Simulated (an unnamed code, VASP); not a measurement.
**Two plane-wave programs on Te2Mo**

```
Te Mo
1.0
     3.56242    0.00000    0.00000
    -1.78121    3.08514    0.00000
     0.00000    0.00000   31.56327
Te Mo
6 3
Cartesian
  0.0000 0.0000 29.7717
  0.0000 2.0568 22.4419
  0.0000 2.0568 5.5424
  0.0000 2.0568 26.0209
  0.0000 2.0568 9.1213
  0.0000 0.0000 1.7916
  0.0000 0.0000 24.2309
  0.0000 0.0000 7.3323
  0.0000 2.0568 0.0000
```

Alike in both runs: task single point; functional PBE; dispersion D3(BJ); k mesh 6 × 6 × 1; occupations gaussian, width 0.1 eV; no spin polarisation.

|  | VASP | unnamed code |
| --- | --- | --- |
| version | VASP 6.6.1 | unnamed code |
| potentials or method | VASP PAW PBE potentials, release 64 (Te, Mo_sv) | scalar-relativistic, plane waves, PAW |
| plane-wave cutoff (eV) | 500 | 420 |
| valence electrons in the cell | 78 | 138 |

```tsv
	VASP	unnamed code	unnamed code less VASP
gap on the k mesh at the Fermi level (eV)	1.00	1.00	+0.001
least direct gap on the mesh (eV)	1.00	1.00	+0.001
rms of the force components (eV/Å)	0.082	0.076	-0.0064
```

Atom by atom the forces differ by 0.007 eV/Å (rms over components). VASP's potentials hold 78 valence electrons a cell and the unnamed code's 138, so a difference there can come from the potentials and not from the codes.

Neither program's run includes spin-orbit coupling.

Time and hardware:

- unnamed code: 2.7 s of wall time on 4 threads of an Intel Xeon 6975P-C (Granite Rapids), started by `dft run input.yaml --threads 4 --pin off --max-ram 10240MiB --backend cpu --events-out ev --progress --plain --runs-dir out`.

Each time is that of a single run on a shared host, so it is rough. A run may also have computed things that aren't shown. The unnamed code was a development build. These times show the scale of the cost.
